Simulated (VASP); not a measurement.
Be3CdSe4: single point with PBE

Crystal: Be3CdSe4.

```xyz
16
Lattice="-0.0007 0.0010 -6.2791 0.0004 -6.5939 0.0010 -7.7005 0.0002 0.0000" Properties=species:S:1:pos:R:3 pbc="T T T"
Be   -7.7011   -5.3878   -3.1619
Be   -5.7778   -2.2348   -3.1601
Be   -1.9193   -2.2339   -3.1610
Be   -3.8508   -1.2049   -0.0217
Be   -1.9279   -4.3594   -0.0206
Be   -5.7720   -4.3590   -0.0206
Cd   -3.8515   -5.5273   -3.1093
Cd   -7.7029   -1.0646   -6.2506
Se   -7.7007   -5.1890   -0.9027
Se   -5.5794   -2.3099   -0.9031
Se   -2.1224   -2.3105   -0.9042
Se   -7.6998   -1.0251   -3.6262
Se   -3.8490   -1.4035   -4.0417
Se   -1.7298   -4.2836   -4.0434
Se   -5.9724   -4.2826   -4.0433
Se   -3.8499   -5.5676   -0.4851
```

```
Program             : VASP 6.6.1
Task                : single point
Functional          : PBE
Potentials or basis : VASP PAW PBE potentials, release 64 (Be, Cd, Se)
Cutoff              : 520 eV
k mesh              : 2 × 2 × 2
Occupations         : gaussian, width 0.1 eV
Spin                : no spin polarisation
```

| Item | Value |
| --- | --- |
| Pressure | 0.2 GPa |
| Largest force | 0.026 eV/Å |
| Band gap on the k mesh | 2.53 eV |

Forces in eV/Å, atoms in the order of the input:
```
Be  -0.001 -0.008  0.006
Be  -0.006  0.012  0.003
Be  -0.002  0.005  0.004
Be   0.003  0.008  0.004
Be  -0.009 -0.004  0.001
Be   0.007 -0.006  0.002
Cd   0.001 -0.011 -0.003
Cd   0.002  0.012 -0.004
Se   0.003  0.001 -0.003
Se   0.014 -0.008 -0.014
Se  -0.011 -0.009 -0.014
Se   0.002  0.009  0.024
Se  -0.003 -0.006 -0.007
Se   0.019  0.011 -0.009
Se  -0.014  0.006 -0.012
Se  -0.004 -0.012  0.022
```

Levels at points of the mesh, in eV from the valence-band top:
```
           k point  band 38  band 39  band 40  band 41  band 42  band 43  band 44  band 45  band 46  band 47
(0.00, 0.00, 0.00)    -0.98    -0.47    -0.23    -0.12     0.00     2.53     2.96     3.20     4.02     4.02
(0.50, 0.00, 0.00)    -1.00    -0.61    -0.61    -0.45    -0.45     3.02     3.02     3.65     3.65     4.28
(0.00, 0.50, 0.00)    -0.84    -0.81    -0.74    -0.43    -0.32     2.76     3.18     3.58     3.64     4.04
(0.50, 0.50, 0.00)    -1.57    -1.09    -1.09    -0.72    -0.72     3.08     3.08     3.43     3.43     3.62
(0.00, 0.00, 0.50)    -1.43    -0.71    -0.71    -0.61    -0.61     3.65     3.65     3.85     3.85     4.46
(0.50, 0.00, 0.50)    -1.35    -1.13    -1.13    -0.64    -0.64     3.63     3.64     4.10     4.10     4.60
(0.00, 0.50, 0.50)    -1.29    -1.12    -1.12    -0.67    -0.66     3.57     3.57     4.17     4.17     4.71
(0.50, 0.50, 0.50)    -1.93    -1.06    -1.06    -0.91    -0.91     3.49     3.50     4.24     4.24     4.35
```

Run time: 3.4 min on 1 thread of Intel(R) Xeon(R) Platinum 8259CL CPU @ 2.50GHz (Skylake/Cascade Lake), on a shared host, peak memory 0.4 GiB.

Caveat: the k points lie up to 0.50 Å⁻¹ apart. A k mesh can miss the band edges.
